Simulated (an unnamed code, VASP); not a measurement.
**TePb in VASP and in the unnamed code**

The input INCAR:

```
SYSTEM = TePb
PREC = Accurate ; ENCUT = 500
EDIFF = 1E-6 ; ISMEAR = 0
SIGMA = 0.01 ; LREAL = .FALSE.
LASPH = .TRUE. ; NELM = 120
ALGO = Normal ; ISIF = 2
LWAVE = .FALSE. ; LCHARG = .FALSE.
GGA = CA ; NBANDS = 17
GGA_COMPAT = .FALSE.
```

KPOINTS

```
regular mesh
0
G
  6 6 6
  0 0 0
```

File POSCAR:

```
TePb
1.0
    3.1909121651      3.1909121651      0.0000000000
   -3.1909121651      3.1909121651      0.0000000000
    0.0000000000      3.1909121651      3.1909121651
Te Pb
1 1
Direct
    0.5000000000      0.5000000000      0.0000000000
    0.0000000000      0.0000000000      0.0000000000
```

Input for the unnamed code:

```yaml
crystal:
  lattice:
    - [3.19091216514, 3.19091216514, 0.0]
    - [-3.19091216514, 3.19091216514, 0.0]
    - [0.0, 3.19091216514, 3.19091216514]
  atoms:
    - { symbol: Te, position: [0.5, 0.5, 0.0] }
    - { symbol: Pb, position: [0.0, 0.0, 0.0] }
kpoints:
  mp_grid: { grid: [6, 6, 6] }
scf:
  occupations: { method: fixed }
  convergence: { dr2_threshold: 1.0e-10 }
hamiltonian:
  xc: lda
  pseudopotentials: { kind: all_electron, lapw: { basis_error: 0.0005 } }
output:
  forces: true
  stress: true
  eigenstates:
    kpoints:
      - [0.0, 0.0, 0.0]
      - [0.5, 0.0, 0.0]
      - [0.0, 0.5, 0.5]
      - [0.0, -0.5, 0.0]
      - [0.5, 0.0, 0.5]
      - [-0.5, -0.5, -0.5]
      - [-0.5, 0.5, 0.0]
      - [0.0, 0.0, -0.5]
  eigenvalues: true
```

Change from the starting cell: unstrained.

Alike in both runs: task single point; functional LDA; k mesh 6 × 6 × 6; no spin polarisation.

|  | VASP | unnamed code |
| --- | --- | --- |
| version | VASP 6.6.1 | unnamed code |
| potentials or method | VASP PAW LDA potentials, release 64 (Te, Pb_d), cutoff 500 eV | all-electron LAPW, scalar-relativistic |
| occupations | gaussian, width 0.01 eV | fixed |

VASP gave:

```
gap on the k mesh at the Fermi level (eV) : 0.56
pressure (GPa)                            : 0.1
```

Task: Which values does the unnamed code return?

Result: gap on the k mesh at the Fermi level (eV): 0.57; pressure (GPa): 0.0.

LDA's correlation is that of Perdew and Zunger in VASP and of Perdew and Wang (1992) in the unnamed code. The unnamed code ran all-electron here, and VASP with PAW potentials.

Spin-orbit coupling is off throughout.

How long it took:

|  | VASP | unnamed code |
| --- | --- | --- |
| wall time | not given | 6.8 s |
| run on | 1 core | 1 thread |
| processor | AMD EPYC 7R43 (Zen 3) | Intel Xeon Platinum 8488C (Sapphire Rapids) |
| launch command | `mpirun -np 1 vasp_std > vasp.out` | `dft run input.yaml --threads 1 --pin off --max-ram 3072MiB --backend cpu --events-out ev --progress --plain --runs-dir out` |

Each run was timed once on a host shared with other jobs, which can slow it. A time includes anything else that the run computed. The unnamed code was a development build. These times show the scale of the cost.
